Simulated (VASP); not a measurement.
# B2As3 (Cmc2_1) in VASP: single point with PBE

Aim: the single point of B2As3 with PBE.

All numbers are computed with VASP 6.6.1; they aren't measurements. Logs are shortened: lines on timing, memory, paths and dates and some standing lists are left out, and cuts for length are marked.

## 1. The cell of the first run

Symmetry: Cmc2_1, No. 36, orthorhombic system. The conventional cell has a = 9.889 Å, b = 6.172 Å, c = 5.185 Å, α = 90.00°, β = 90.00°, γ = 90.00°. B (site symmetry 1) has 4 As at 2.05 to 2.17 Å within 2.7 Å. Within 2.9 Å of As (site symmetry m) lie 2 B at 2.17 Å and 2 As at 2.83 Å. Within 2.7 Å of As (site symmetry 1) lie 3 B at 2.05 to 2.08 Å.

## 2. Single point, PBE

File INCAR:

```
  ALGO = Normal
  EDIFF = 1E-7
  ENCUT = 520
  GGA = PE
  ISIF = 2
  ISMEAR = 0
  LASPH = T
  LCHARG = F
  LREAL = F
  LWAVE = F
  NBANDS = 32
  NELM = 60
  PREC = Accurate
  SIGMA = 0.1
```

File KPOINTS:

```
k-points
0
Gamma
  6 6 6
```

File POSCAR:

```
B2As3
1.0
    4.9446709513     -3.0857627632      0.0000000000
    4.9446709513      3.0857627632      0.0000000000
    0.0000000000      0.0000000000      5.1850561200
B As
4 6
Direct
    0.0021476891      0.6722815468      0.4224838071
    0.3277184532      0.9978523109      0.4224838071
    0.6722815468      0.0021476891      0.9224838071
    0.9978523109      0.3277184532      0.9224838071
    0.3231665019      0.6768334981      0.6288926342
    0.3263384189      0.0068461275      0.0267698758
    0.9931538725      0.6736615811      0.0267698758
    0.6768334981      0.3231665019      0.1288926342
    0.6736615811      0.9931538725      0.5267698758
    0.0068461275      0.3263384189      0.5267698758
```

Potentials or basis: VASP PAW PBE potentials, release 64 (B, As).

Command:

```sh
$ cat potpaw_PBE.64/B/POTCAR potpaw_PBE.64/As/POTCAR > POTCAR
$ mpirun -np 1 vasp_std > vasp.out
```

OUTCAR:

```text
EDIFF = 1E-7
   ENCUT = 520
   GGA = PE
   ISIF = 2
   ISMEAR = 0
   LASPH = T
   LREAL = F
   NELM = 60
   PREC = Accurate

 ion  position               nearest neighbor table
   1  0.002  0.672  0.422-   7 2.05   9 2.08  10 2.08   5 2.17
   2  0.328  0.998  0.422-   6 2.05  10 2.08   9 2.08   5 2.17
   3  0.672  0.002  0.922-   9 2.05   7 2.08   6 2.08   8 2.17
   4  0.998  0.328  0.922-  10 2.05   6 2.08   7 2.08   8 2.17
   5  0.323  0.677  0.629-   1 2.17   2 2.17   6 2.83   7 2.83
   6  0.326  0.007  0.027-   2 2.05   4 2.08   3 2.08   5 2.83
   7  0.993  0.674  0.027-   1 2.05   3 2.08   4 2.08   5 2.83
   8  0.677  0.323  0.129-   3 2.17   4 2.17   9 2.83  10 2.83
   9  0.674  0.993  0.527-   3 2.05   1 2.08   2 2.08   8 2.83
  10  0.007  0.326  0.527-   4 2.05   2 2.08   1 2.08   8 2.83

  LATTYP: Found a base centered orthorhombic cell.
 ALAT       =     6.1715255264
 B/A-ratio  =     1.6024144857
 C/A-ratio  =     0.8401579314

  Lattice vectors:

 A1 = (  -4.9446709513,  -3.0857627632,   0.0000000000)
 A2 = (   4.9446709513,  -3.0857627632,   0.0000000000)
 A3 = (   0.0000000000,   0.0000000000,   5.1850561200)

Analysis of symmetry for initial positions (statically):
=====================================================================
 Subroutine PRICEL returns:
 Original cell was already a primitive cell.

 Routine SETGRP: Setting up the symmetry group for a
 base centered orthorhombic supercell.

 Subroutine GETGRP returns: Found  4 space group operations
 (whereof  2 operations were pure point group operations)
 out of a pool of  8 trial point group operations.

The static configuration has the point symmetry C_1h.
 The point group associated with its full space group is C_2v.

Analysis of symmetry for dynamics (positions and initial velocities):
=====================================================================
 Subroutine PRICEL returns:
 Original cell was already a primitive cell.

 Routine SETGRP: Setting up the symmetry group for a
 base centered orthorhombic supercell.

 Subroutine GETGRP returns: Found  4 space group operations
 (whereof  2 operations were pure point group operations)
 out of a pool of  8 trial point group operations.

The dynamic configuration has the point symmetry C_1h.
 The point group associated with its full space group is C_2v.

 Subroutine INISYM returns: Found  4 space group operations
 (whereof  2 operations are pure point group operations),
 and found     1 'primitive' translations

----------------------------------------------------------------------------------------

                                     Primitive cell

  volume of cell :     158.2280

  direct lattice vectors                    reciprocal lattice vectors
     4.944670951 -3.085762763  0.000000000     0.101118963 -0.162034491  0.000000000
     4.944670951  3.085762763  0.000000000     0.101118963  0.162034491  0.000000000
     0.000000000  0.000000000  5.185056120     0.000000000  0.000000000  0.192861943

  length of vectors
     5.828524912  5.828524912  5.185056120     0.190997961  0.190997961  0.192861943

  position of ions in fractional coordinates (direct lattice)
     0.002147689  0.672281547  0.422483807
     0.327718453  0.997852311  0.422483807
     0.672281547  0.002147689  0.922483807
     0.997852311  0.327718453  0.922483807
     0.323166502  0.676833498  0.628892634
     0.326338419  0.006846127  0.026769876
     0.993153873  0.673661581  0.026769876
     0.676833498  0.323166502  0.128892634
     0.673661581  0.993153873  0.526769876
     0.006846127  0.326338419  0.526769876

  ion indices of the primitive-cell ions
   primitive index   ion index
                 1           1
                 2           2
                 3           3
                 4           4
                 5           5
                 6           6
                 7           7
                 8           8
                 9           9
                10          10

----------------------------------------------------------------------------------------

 KPOINTS: k-points

Automatic generation of k-mesh.
 Grid dimensions read from file:
 generate k-points for:    6    6    6

 Generating k-lattice:

  Cartesian coordinates                     Fractional coordinates (reciprocal lattice)
     0.016853161 -0.027005749  0.000000000     0.166666667 -0.000000000  0.000000000
     0.016853161  0.027005749  0.000000000    -0.000000000  0.166666667  0.000000000
     0.000000000  0.000000000  0.032143657     0.000000000  0.000000000  0.166666667

  Length of vectors
     0.031832994  0.031832994  0.032143657

  Shift w.r.t. Gamma in fractional coordinates (k-lattice)
     0.000000000  0.000000000  0.000000000

 Subroutine IBZKPT returns following result:
 ===========================================

 Found     52 irreducible k-points:

 Following reciprocal coordinates:
            Coordinates               Weight
  0.000000  0.000000  0.000000      1.000000
  0.166667 -0.000000  0.000000      4.000000
  0.333333  0.000000  0.000000      4.000000
  0.500000 -0.000000  0.000000      2.000000
  0.166667  0.166667  0.000000      2.000000
  0.333333  0.166667  0.000000      4.000000
[... 16 lines left out ...]
  0.333333  0.333333  0.166667      4.000000
  0.500000  0.333333  0.166667      8.000000
 [... further k-points ...]
   k-points           NKPTS =     52   k-points in BZ     NKDIM =     52   number of bands    NBANDS=     32
   number of dos      NEDOS =    301   number of ions     NIONS =     10
   total plane-waves  NPLWV =  92160
   dimension x,y,z NGX =    48 NGY =   48 NGZ =   40
   dimension x,y,z NGXF=    96 NGYF=   96 NGZF=   80
   ions per type =               4   6
   NGX,Y,Z   is equivalent  to a cutoff of  13.69, 13.69, 12.83 a.u.
   NGXF,Y,Z  is equivalent  to a cutoff of  27.38, 27.38, 25.65 a.u.
 SYSTEM =  unknown system
   PREC   = accura    normal or accurate (medium, high low for compatibility)
   ISTART =      0    job   : 0-new  1-cont  2-samecut
   ICHARG =      2    charge: 1-file 2-atom 10-const
   ISPIN  =      1    spin polarized calculation?
   LNONCOLLINEAR =      F non collinear calculations
   LSORBIT =      F    spin-orbit coupling
   LASPH  =      T    aspherical Exc in radial PAW
   ENCUT  =  520.0 eV  38.22 Ry    6.18 a.u.  10.84 10.84  9.64*2*pi/ulx,y,z
   NELM   =     60;   NELMIN=  2; NELMDL= -5     # of ELM steps
   EDIFF  = 0.1E-06   stopping-criterion for ELM
   LREAL  =      F    real-space projection
   EDIFFG = 0.1E-05   stopping-criterion for IOM
   NSW    =      0    number of steps for IOM
   IBRION =     -1    ionic relax: 0-MD 1-quasi-New 2-CG
   NFREE  =      0    steps in history (QN), initial steepest desc. (CG)
   ISIF   =      2    stress and relaxation
   ISYM   =      2    0-nonsym 1-usesym 2-fastsym
   POTIM  = 0.5000    time-step for ionic-motion
   TEBEG  =    0.0;   TEEND  =   0.0 temperature during run
   PSTRESS=    0.0 pullay stress
   NELECT =      42.0000    total number of electrons
   NUPDOWN=      -1.0000    fix difference up-down
   EMIN   =  10.00;   EMAX   =-10.00  energy-range for DOS
   EFERMI =   0.00;   METHOD = LEGACY
   ISMEAR =     0;   SIGMA  =   0.10  broadening in eV -4-tet -1-fermi 0-gaus
   EFERMI_NEDOS =   21; number of points for ismear=-14 and -15
   IALGO  =     38    algorithm
   IMIX   =      4    mixing-type and parameters
     AMIX     =   0.40;   BMIX     =  1.00
     AMIX_MAG =   1.60;   BMIX_MAG =  1.00
  volume/ion in A,a.u.               =      15.82       106.78
  Fermi-wavevector in a.u.,A,eV,Ry     =   1.052116  1.988210 15.060932  1.106947
  Thomas-Fermi vector in A             =   2.187186
   LORBIT       =      0    0 simple, 1 ext, 2 COOP (PROOUT), +10 PAW based schemes
   GGA     = PE    functional components
   LHFCALC =     F    Hartree Fock is set to
   AEXX    =    0.0000 exact exchange contribution
   IVDW    =     0    specifies the selected vdW correction
   LEPSILON=     F    determine dielectric tensor
   LRPA    =     F    only Hartree local field effects (RPA)
 non-spin polarized calculation
 Gauss-broadening in eV      SIGMA  =   0.10
  energy-cutoff  :      520.00
  volume of cell :      158.23
 maximum number of plane-waves:      4294
 NGX is ok and might be reduce to    48
   NGX = 21   NGY = 21   NGZ = 19

 number of electron      42.0000000 magnetization

 Free energy of the ion-electron system (eV)
  ---------------------------------------------------
  ext. energy  EPLUGINS =         0.00000000
  ---------------------------------------------------
  free energy    TOTEN  =       -51.69254084 eV

  energy without entropy =      -51.67854743  energy(sigma->0) =      -51.68554414

 E-fermi :   5.0377     XC(G=0): -10.2949

 val. band max:        5.0243618945   @ k =   0.1667   0.1667   0.3333
 cond. band min:       5.0731436839   @ k =   0.5000   0.1667   0.0000
 fundamental gap:      0.0487817894
 Fermi energy:         5.0377277514

 k-point     1 :       0.0000    0.0000    0.0000
  band No.  band energies     occupation
      1      -9.5796      2.00000
      2      -6.3036      2.00000
      3      -6.2061      2.00000
      4      -5.9376      2.00000
      5      -5.7043      2.00000
      6      -5.0536      2.00000
[... 24 lines left out ...]
     31      11.5005      0.00000
     32      11.7670      0.00000

 k-point     2 :       0.1667   -0.0000    0.0000
  band No.  band energies     occupation
      1      -9.4645      2.00000
      2      -7.0010      2.00000
      3      -6.0756      2.00000
      4      -5.7476      2.00000
      5      -5.5866      2.00000
      6      -4.9793      2.00000
[... 24 lines left out ...]
     31      11.3097      0.00000
     32      11.8458      0.00000
[... 733 lines left out ...]
     31      10.8325      0.00000
     32      10.9858      0.00000

 k-point    24 :       0.5000    0.3333    0.1667
  band No.  band energies     occupation
      1      -8.6654      2.00000
      2      -7.7393      2.00000
      3      -7.0847      2.00000
      4      -5.8358      2.00000
      5      -5.4258      2.00000
      6      -5.0585      2.00000
[... 24 lines left out ...]
     31      10.6377      0.00000
     32      10.7542      0.00000

 [... further k-points ...]

------------------------ aborting loop because EDIFF is reached ----------------------------------------

  FORCE on cell =-STRESS in cart. coord.  units (eV):
  Direction    XX          YY          ZZ          XY          YZ          ZX
  --------------------------------------------------------------------------------------
  -------------------------------------------------------------------------------------
  Total        0.3426501      0.4071486      0.4448124      0.0000000      0.0000000      0.0000000
  in kB        3.4695894      4.1226848      4.5040589      0.0000000      0.0000000      0.0000000
  external PRESSURE =       4.0321110 kB  Pullay stress =       0.0000000 kB

 VOLUME and BASIS-vectors are now :
 -----------------------------------------------------------------------------
  energy-cutoff  :      520.00
  volume of cell :      158.23
      direct lattice vectors                 reciprocal lattice vectors
     4.944670951 -3.085762763  0.000000000     0.101118963 -0.162034491  0.000000000
     4.944670951  3.085762763  0.000000000     0.101118963  0.162034491  0.000000000
     0.000000000  0.000000000  5.185056120     0.000000000  0.000000000  0.192861943

 POSITION                                       TOTAL-FORCE (eV/Angst)
 -----------------------------------------------------------------------------------
      3.33483      2.06787      2.19060         0.010359     -0.005575      0.006254
      6.55451      2.06787      2.19060        -0.010359     -0.005575      0.006254
      3.33483     -2.06787      4.78313         0.010359      0.005575      0.006254
      6.55451     -2.06787      4.78313        -0.010359      0.005575      0.006254
      4.94467      1.09133      3.26084         0.000000     -0.029031      0.015233
      1.64749     -0.98588      0.13880        -0.025439     -0.014435     -0.013871
      8.24185     -0.98588      0.13880         0.025439     -0.014435     -0.013871
      4.94467     -1.09133      0.66832         0.000000      0.029031      0.015233
      8.24185      0.98588      2.73133         0.025439      0.014435     -0.013871
      1.64749      0.98588      2.73133        -0.025439      0.014435     -0.013871
 -----------------------------------------------------------------------------------
    total drift:                               -0.000000     -0.000000      0.001337

  FREE ENERGIE OF THE ION-ELECTRON SYSTEM (eV)
  ---------------------------------------------------
  free  energy   TOTEN  =       -51.6925408363 eV

  energy  without entropy=      -51.6785474338  energy(sigma->0) =      -51.68554414
```

It took 3.6 min on 1 thread of Intel Xeon Platinum 8488C (Sapphire Rapids), shared host; peak memory 0.39 GiB.

Results:

```yaml
Free_energy: -51.6925 eV
Pressure: 0.4 GPa
Largest_force: 0.033 eV/Å
Band_gap_on_the_k_mesh: zero (bands 21 and 22 overlap by 1.67 eV)
```

Forces on the atoms (eV/Å):
```
B    0.010 -0.006  0.006
B   -0.010 -0.006  0.006
B    0.010  0.006  0.006
B   -0.010  0.006  0.006
As   0.000 -0.029  0.015
As  -0.025 -0.014 -0.014
As   0.025 -0.014 -0.014
As   0.000  0.029  0.015
As   0.025  0.014 -0.014
As  -0.025  0.014 -0.014
```

The gap in the log of VASP goes by the Fermi energy; the results here count the filled bands.